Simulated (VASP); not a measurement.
# GaGe4 in VASP: a series of runs

Runs on GaGe4. Level: PBE. Tasks: single point.

Everything below comes from runs of VASP 6.6.1. Logs are shortened: lines on timing, memory, paths and dates and some standing lists are left out, and cuts for length are marked.

## Step 1: The cell of the first run

The cell holds a sheet with vacuum, 5 atoms: a = 4.230 Å, b = 4.230 Å, c = 32.384 Å, α = 90.00°, β = 90.00°, γ = 120.00°.

## Step 2: Single point, PBE

INCAR

```
PREC = Accurate
ENCUT = 520
EDIFF = 1E-6
ISMEAR = 0
SIGMA = 0.1
LREAL = F
LASPH = T
NELM = 80
ALGO = Normal
ISIF = 2
LWAVE = F
LCHARG = T
LDIPOL = T
IDIPOL = 3
DIPOL = 0.5 0.5 0.293
GGA = PE
LELF = T
LVHAR = T
LVACPOTAV = T
NBANDS = 42
```

KPOINTS

```
regular mesh
0
Gamma
  12 12 1
```

POSCAR

```
GaGe4
1.0
    4.2304121453      0.0000000000      0.0000000000
   -2.1152060727      3.6636443863      0.0000000000
    0.0000000000      0.0000000000     32.3837941600
Ga Ge
1 4
Direct
    0.0000000000      0.0000000000      0.2933566077
    0.3333333333      0.6666666667      0.2272075581
    0.6666666667      0.3333333333      0.2272075581
    0.3333333333      0.6666666667      0.3595056574
    0.6666666667      0.3333333333      0.3595056574
```

Potentials or basis: VASP PAW PBE potentials, release 64 (Ga_d, Ge_d).

Launch:

```sh
$ cat potpaw_PBE.64/Ga_d/POTCAR potpaw_PBE.64/Ge_d/POTCAR > POTCAR
$ mpirun -np 1 vasp_std > vasp.out
```

OUTCAR:

```text
PREC = Accurate
   ENCUT = 520
   EDIFF = 1E-6
   ISMEAR = 0
   LREAL = F
   LASPH = T
   NELM = 80
   ISIF = 2
   GGA = PE

 ion  position               nearest neighbor table
   1  0.000  0.000  0.293-
   2  0.333  0.667  0.227-   3 2.44   3 2.44   3 2.44
   3  0.667  0.333  0.227-   2 2.44   2 2.44   2 2.44
   4  0.333  0.667  0.360-   5 2.44   5 2.44   5 2.44
   5  0.667  0.333  0.360-   4 2.44   4 2.44   4 2.44

  LATTYP: Found a hexagonal cell.
 ALAT       =     4.2304121453
 C/A-ratio  =     7.6549974442

  Lattice vectors:

 A1 = (   4.2304121453,   0.0000000000,   0.0000000000)
 A2 = (  -2.1152060727,   3.6636443863,   0.0000000000)
 A3 = (   0.0000000000,   0.0000000000,  32.3837941600)

Analysis of symmetry for initial positions (statically):
=====================================================================
 Subroutine PRICEL returns:
 Original cell was already a primitive cell.

 Routine SETGRP: Setting up the symmetry group for a
 hexagonal supercell.

 Subroutine GETGRP returns: Found 24 space group operations
 (whereof 12 operations were pure point group operations)
 out of a pool of 24 trial point group operations.

The static configuration has the point symmetry C_6v.
 The point group associated with its full space group is D_6h.

Analysis of symmetry for dynamics (positions and initial velocities):
=====================================================================
 Subroutine PRICEL returns:
 Original cell was already a primitive cell.

 Routine SETGRP: Setting up the symmetry group for a
 hexagonal supercell.

 Subroutine GETGRP returns: Found 24 space group operations
 (whereof 12 operations were pure point group operations)
 out of a pool of 24 trial point group operations.

The dynamic configuration has the point symmetry C_6v.
 The point group associated with its full space group is D_6h.

 Subroutine INISYM returns: Found 24 space group operations
 (whereof 12 operations are pure point group operations),
 and found     1 'primitive' translations

----------------------------------------------------------------------------------------

                                     Primitive cell

  volume of cell :     501.9075

  direct lattice vectors                    reciprocal lattice vectors
     4.230412145  0.000000000  0.000000000     0.236383588  0.136476128  0.000000000
    -2.115206073  3.663644386  0.000000000     0.000000000  0.272952256  0.000000000
     0.000000000  0.000000000 32.383794160     0.000000000  0.000000000  0.030879643

  length of vectors
     4.230412145  4.230412145 32.383794160     0.272952256  0.272952256  0.030879643

  position of ions in fractional coordinates (direct lattice)
     0.000000000  0.000000000  0.293356608
     0.333333333  0.666666667  0.227207558
     0.666666667  0.333333333  0.227207558
     0.333333333  0.666666667  0.359505657
     0.666666667  0.333333333  0.359505657

  ion indices of the primitive-cell ions
   primitive index   ion index
                 1           1
                 2           2
                 3           3
                 4           4
                 5           5

----------------------------------------------------------------------------------------

 KPOINTS: regular mesh

Automatic generation of k-mesh.
 Grid dimensions read from file:
 generate k-points for:   12   12    1

 Generating k-lattice:

  Cartesian coordinates                     Fractional coordinates (reciprocal lattice)
     0.019698632  0.011373011  0.000000000     0.083333333  0.000000000  0.000000000
     0.000000000  0.022746021  0.000000000     0.000000000  0.083333333  0.000000000
     0.000000000  0.000000000  0.030879643     0.000000000  0.000000000  1.000000000

  Length of vectors
     0.022746021  0.022746021  0.030879643

  Shift w.r.t. Gamma in fractional coordinates (k-lattice)
     0.000000000  0.000000000  0.000000000

 Subroutine IBZKPT returns following result:
 ===========================================

 Found     19 irreducible k-points:

 Following reciprocal coordinates:
            Coordinates               Weight
  0.000000  0.000000  0.000000      1.000000
  0.083333  0.000000  0.000000      6.000000
  0.166667  0.000000  0.000000      6.000000
  0.250000 -0.000000  0.000000      6.000000
  0.333333  0.000000  0.000000      6.000000
  0.416667  0.000000  0.000000      6.000000
[... 11 lines left out ...]
  0.333333  0.250000  0.000000     12.000000
  0.333333  0.333333  0.000000      2.000000
   k-points           NKPTS =     19   k-points in BZ     NKDIM =     19   number of bands    NBANDS=     42
   number of dos      NEDOS =    301   number of ions     NIONS =      5
   total plane-waves  NPLWV = 256000
   dimension x,y,z NGX =    32 NGY =   32 NGZ =  250
   dimension x,y,z NGXF=    64 NGYF=   64 NGZF=  500
   ions per type =               1   4
   NGX,Y,Z   is equivalent  to a cutoff of  12.58, 12.58, 12.83 a.u.
   NGXF,Y,Z  is equivalent  to a cutoff of  25.15, 25.15, 25.67 a.u.
 SYSTEM =  unknown system
   PREC   = accura    normal or accurate (medium, high low for compatibility)
   ISTART =      0    job   : 0-new  1-cont  2-samecut
   ICHARG =      2    charge: 1-file 2-atom 10-const
   ISPIN  =      1    spin polarized calculation?
   LNONCOLLINEAR =      F non collinear calculations
   LSORBIT =      F    spin-orbit coupling
   LASPH  =      T    aspherical Exc in radial PAW
   ENCUT  =  520.0 eV  38.22 Ry    6.18 a.u.   7.87  7.87 60.21*2*pi/ulx,y,z
   NELM   =     80;   NELMIN=  2; NELMDL= -5     # of ELM steps
   EDIFF  = 0.1E-05   stopping-criterion for ELM
   LREAL  =      F    real-space projection
   EDIFFG = 0.1E-04   stopping-criterion for IOM
   NSW    =      0    number of steps for IOM
   IBRION =     -1    ionic relax: 0-MD 1-quasi-New 2-CG
   NFREE  =      0    steps in history (QN), initial steepest desc. (CG)
   ISIF   =      2    stress and relaxation
   ISYM   =      2    0-nonsym 1-usesym 2-fastsym
   POTIM  = 0.5000    time-step for ionic-motion
   TEBEG  =    0.0;   TEEND  =   0.0 temperature during run
   PSTRESS=    0.0 pullay stress
   NELECT =      69.0000    total number of electrons
   NUPDOWN=      -1.0000    fix difference up-down
   EMIN   =  10.00;   EMAX   =-10.00  energy-range for DOS
   EFERMI =   0.00;   METHOD = LEGACY
   ISMEAR =     0;   SIGMA  =   0.10  broadening in eV -4-tet -1-fermi 0-gaus
   EFERMI_NEDOS =   21; number of points for ismear=-14 and -15
   IALGO  =     38    algorithm
   IMIX   =      4    mixing-type and parameters
     AMIX     =   0.40;   BMIX     =  1.00
     AMIX_MAG =   1.60;   BMIX_MAG =  1.00
  volume/ion in A,a.u.               =     100.38       677.41
  Fermi-wavevector in a.u.,A,eV,Ry     =   0.844922  1.596671  9.713107  0.713893
  Thomas-Fermi vector in A             =   1.960028
   LORBIT       =      0    0 simple, 1 ext, 2 COOP (PROOUT), +10 PAW based schemes
   GGA     = PE    functional components
   LHFCALC =     F    Hartree Fock is set to
   AEXX    =    0.0000 exact exchange contribution
   IVDW    =     0    specifies the selected vdW correction
   LEPSILON=     F    determine dielectric tensor
   LRPA    =     F    only Hartree local field effects (RPA)
 non-spin polarized calculation
 Gauss-broadening in eV      SIGMA  =   0.10
  energy-cutoff  :      520.00
  volume of cell :      501.91
 maximum number of plane-waves:     13568
 NGX is ok and might be reduce to    32
   NGX = 15   NGY = 15   NGZ =121

 dipolmoment           0.000000      0.000000     -0.000006 electrons x Angstroem

 number of electron      68.9999974 magnetization

 dipolmoment           0.000000      0.000000      0.000007 electrons x Angstroem

 Free energy of the ion-electron system (eV)
  ---------------------------------------------------
  ext. energy  EPLUGINS =         0.00000000
  ---------------------------------------------------
  free energy    TOTEN  =       -18.58941525 eV

  energy without entropy =      -18.57616387  energy(sigma->0) =      -18.58278956

 E-fermi :  -2.3680     XC(G=0):  -2.7111

 val. band max:       -2.3835516276   @ k =   0.4167   0.1667   0.0000
 cond. band min:      -2.3014767410   @ k =   0.2500  -0.0000   0.0000
 fundamental gap:      0.0820748866
 Fermi energy:        -2.3679737045

 k-point     1 :       0.0000    0.0000    0.0000
  band No.  band energies     occupation
      1     -27.3002      2.00000
      2     -27.2992      2.00000
      3     -27.2661      2.00000
      4     -27.2661      2.00000
      5     -27.2661      2.00000
      6     -27.2661      2.00000
[... 34 lines left out ...]
     41       1.0258      0.00000
     42       1.4859      0.00000

 k-point     2 :       0.0833    0.0000    0.0000
  band No.  band energies     occupation
      1     -27.3012      2.00000
      2     -27.3002      2.00000
      3     -27.2753      2.00000
      4     -27.2752      2.00000
      5     -27.2730      2.00000
      6     -27.2729      2.00000
[... 34 lines left out ...]
     41       1.3957      0.00000
     42       1.5115      0.00000

 k-point     3 :       0.1667    0.0000    0.0000
  band No.  band energies     occupation
      1     -27.3088      2.00000
      2     -27.3082      2.00000
      3     -27.2957      2.00000
      4     -27.2957      2.00000
      5     -27.2831      2.00000
      6     -27.2828      2.00000
[... 34 lines left out ...]
     41       1.4534      0.00000
     42       1.7755      0.00000

 k-point     4 :       0.2500   -0.0000    0.0000
  band No.  band energies     occupation
      1     -27.3260      2.00000
      2     -27.3257      2.00000
      3     -27.3175      2.00000
      4     -27.3175      2.00000
      5     -27.2848      2.00000
      6     -27.2841      2.00000
[... 619 lines left out ...]
     41       1.6557      0.00000
     42       2.4112      0.00000

 k-point    18 :       0.3333    0.2500    0.0000
  band No.  band energies     occupation
      1     -27.3927      2.00000
      2     -27.3927      2.00000
      3     -27.3098      2.00000
      4     -27.3095      2.00000
      5     -27.2927      2.00000
      6     -27.2923      2.00000
[... 34 lines left out ...]
     41       2.2920      0.00000
     42       2.4576      0.00000

 k-point    19 :       0.3333    0.3333    0.0000
  band No.  band energies     occupation
      1     -27.3970      2.00000
      2     -27.3969      2.00000
      3     -27.3004      2.00000
      4     -27.3004      2.00000
      5     -27.3000      2.00000
      6     -27.3000      2.00000
[... 34 lines left out ...]
     41       1.9826      0.00000
     42       2.3278      0.00000

------------------------ aborting loop because EDIFF is reached ----------------------------------------

  FORCE on cell =-STRESS in cart. coord.  units (eV):
  Direction    XX          YY          ZZ          XY          YZ          ZX
  --------------------------------------------------------------------------------------
  -------------------------------------------------------------------------------------
  Total        0.4238295      0.4238295      0.5120835     -0.0000000      0.0000000      0.0000000
  in kB        1.3529384      1.3529384      1.6346607     -0.0000000      0.0000000      0.0000000
  external PRESSURE =       1.4468458 kB  Pullay stress =       0.0000000 kB

 VOLUME and BASIS-vectors are now :
 -----------------------------------------------------------------------------
  energy-cutoff  :      520.00
  volume of cell :      501.91
      direct lattice vectors                 reciprocal lattice vectors
     4.230412145  0.000000000  0.000000000     0.236383588  0.136476128  0.000000000
    -2.115206073  3.663644386  0.000000000     0.000000000  0.272952256  0.000000000
     0.000000000  0.000000000 32.383794160     0.000000000  0.000000000  0.030879643

 POSITION                                       TOTAL-FORCE (eV/Angst)
 -----------------------------------------------------------------------------------
      0.00000      0.00000      9.50000         0.000000     -0.000000      0.000000
     -0.00000      2.44243      7.35784        -0.000000     -0.000000     -0.063568
      2.11521      1.22121      7.35784        -0.000000      0.000000     -0.063568
     -0.00000      2.44243     11.64216         0.000000     -0.000000      0.063568
      2.11521      1.22121     11.64216        -0.000000      0.000000      0.063568
 -----------------------------------------------------------------------------------
    total drift:                                0.000001      0.000001      0.000409

  FREE ENERGIE OF THE ION-ELECTRON SYSTEM (eV)
  ---------------------------------------------------
  free  energy   TOTEN  =       -18.5894152520 eV

  energy  without entropy=      -18.5761638716  energy(sigma->0) =      -18.58278956

 vacuum level on the upper side and lower side of the slab         2.101         2.101
```

Run time: 5.9 min. Hardware: 1 thread of Intel Xeon 6975P-C (Granite Rapids), shared host; peak memory 0.72 GiB.

What came out:

* Free energy: -18.5894 eV
* Largest force: 0.064 eV/Å

Forces on the atoms (eV/Å):
```
Ga   0.000  0.000  0.000
Ge   0.000  0.000 -0.064
Ge   0.000  0.000 -0.064
Ge   0.000  0.000  0.064
Ge   0.000  0.000  0.064
```

Levels at points of the mesh, in eV from the Fermi level:
| k point | band 32 | band 33 | band 34 | band 35 | band 36 | band 37 | band 38 | band 39 |
| --- | --- | --- | --- | --- | --- | --- | --- | --- |
| (0.00, 0.00, 0.00) | -1.68 | -1.68 | -1.55 | -1.55 | -0.09 | 1.41 | 1.41 | 2.78 |
| (0.50, 0.00, 0.00) | -2.92 | -2.52 | -0.75 | -0.48 | -0.11 | 1.06 | 2.13 | 2.95 |

## Step 3: Single point, PBE

This run uses another cell than the first one, of 100.61 Å³/atom, 1.002 times its volume.

INCAR

```
ALGO = Normal
DIPOL = 0.5 0.5 0.293
EDIFF = 1E-6
ENCUT = 520
GGA = PE
IDIPOL = 3
ISIF = 2
ISMEAR = 0
LASPH = T
LCHARG = F
LDIPOL = T
LREAL = F
LWAVE = F
NBANDS = 42
NELM = 80
PREC = Accurate
SIGMA = 0.1
```

KPOINTS

```
k-points
0
Gamma
  12 12 1
```

POSCAR

```
GaGe4
1.0
    4.2352737764      0.0000000000      0.0000000000
   -2.1176368882      3.6678546824      0.0000000000
    0.0000000000      0.0000000000     32.3837941600
Ga Ge
1 4
Direct
    0.0000000000      0.0000000000      0.2933566077
    0.3333333333      0.6666666667      0.2249267484
    0.6666666667      0.3333333333      0.2249267484
    0.3333333333      0.6666666667      0.3617864671
    0.6666666667      0.3333333333      0.3617864671
```

Potentials or basis: VASP PAW PBE potentials, release 64 (Ga_d, Ge_d).

Launch:

```sh
$ cat potpaw_PBE.64/Ga_d/POTCAR potpaw_PBE.64/Ge_d/POTCAR > POTCAR
$ mpirun -np 1 vasp_std > vasp.out
```

Wall time 6.7 min (1 thread of Intel Xeon 6975P-C (Granite Rapids), shared host); peak memory 0.72 GiB.

Results (log left out):

```yaml
Free_energy: -18.5996 eV
Largest_force: 0.003 eV/Å
```

Forces in eV/Å, atoms in the order of the input:
```
Ga   0.000  0.000  0.000
Ge   0.000  0.000 -0.003
Ge   0.000  0.000 -0.003
Ge   0.000  0.000  0.003
Ge   0.000  0.000  0.003
```

Levels at points of the mesh, in eV from the Fermi level:
| k point | band 32 | band 33 | band 34 | band 35 | band 36 | band 37 | band 38 | band 39 |
| --- | --- | --- | --- | --- | --- | --- | --- | --- |
| (0.00, 0.00, 0.00) | -1.67 | -1.67 | -1.58 | -1.58 | -0.28 | 1.54 | 1.54 | 2.77 |
| (0.50, 0.00, 0.00) | -2.94 | -2.47 | -0.74 | -0.58 | -0.08 | 0.95 | 1.96 | 2.90 |
